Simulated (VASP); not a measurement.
Runs of VASP 6.6.1 on NbSi (rocksalt type). The structure is that of space group Fm-3m (No. 225), or close to it. The cells are those of the table. 

```csv
task,cell,cutoff (eV),gap on the mesh (eV),pressure (GPa)
single point,"a = 3.640 Å, angles 60.0°, 2 atoms",520,none,-0.2
single point,"a = 3.658, b = 3.658, c = 3.676 Å, angles 59.8, 59.8, 60.3°, 2 atoms",520,none,-3.0
relaxation of cell and atoms,"relaxed from a = 3.641 Å, angles 60.0°, 2 atoms",600,none,0.0
electric field gradients,"a = 3.613 Å, angles 61.0°, 2 atoms",520,none,(a)
```

Alike in all rows: level PBE; potentials or basis VASP PAW PBE potentials, release 64 (Nb_sv, Si); no spin polarisation; k mesh 14 × 14 × 14; smearing fermi-dirac 0.05 eV.

**Question.** Fill in the values left out.

**Answer.** (a) -0.1.

Caveats: an odd number of electrons without spin polarisation forces a metal; a magnetic or distorted state may lie lower.

A k mesh can miss the band edges, and the runs leave out spin-orbit coupling on Nb.

A gap of «none» marks levels without a gap at the run's occupations.

Timing: 4 timed runs behind this (inputs of 2 atoms) took 57 s to 2.6 min of wall time each, on one MPI rank of AMD EPYC 7R43 (Zen 3). Of these: PBE single point (2 runs), 57 s to 2 min each; PBE cell relaxation, 1.7 min. This isn't a like-for-like benchmark. The hosts were shared, so the times are rough.
